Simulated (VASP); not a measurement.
# Al: single point with PBEsol

System: Al, a slab with vacuum.

```
Al
1.0
     2.83960    0.00000    0.00000
    -1.41980    2.45916    0.00000
     0.00000    0.00000   25.27410
Al
5
Direct
  0.83333 0.16667 0.31429
  0.16667 0.83333 0.40740
  0.50000 0.50000 0.50000
  0.83333 0.16667 0.59260
  0.16667 0.83333 0.68571
```

- Program: VASP 6.6.1
- Task: single point
- Functional: PBEsol
- Potentials or basis: VASP PAW PBE potentials, release 64 (Al)
- Cutoff: 520 eV
- k mesh: 15 × 15 × 1
- Occupations: fermi-dirac, width 0.1 eV
- Spin: no spin polarisation
- Dipole correction: yes
- Electric field (eV/Å): -0.2 eV/Å
- Further INCAR settings: ALGO = Normal; EDIFF = 1e-06; NBANDS = 16; EFIELD = -0.2

```
Largest force          : 0.006 eV/Å
Band gap on the k mesh : zero (an odd number of electrons rules out a gap without spin polarisation)
```

Forces on the atoms (eV/Å):
```
Al   0.000  0.000 -0.003
Al   0.000  0.000 -0.002
Al   0.000  0.000  0.002
Al   0.000  0.000 -0.002
Al   0.000  0.000  0.006
```

Levels at points of the mesh, in eV from the Fermi level:
```tsv
k point	band 3	band 4	band 5	band 6	band 7	band 8	band 9	band 10	band 11	band 12
(0.00, 0.00, 0.00)	-9.14	-7.64	-5.74	-3.68	-1.28	1.08	2.93	3.77	4.43	5.71
```

Run time: 2.9 min on 1 thread of AMD EPYC 7R43 64-Core Processor (Zen 3), on a shared host, peak memory 0.27 GiB.

Caveat: the PAW data sets were made with another functional, which shifts forces and pressure a little.
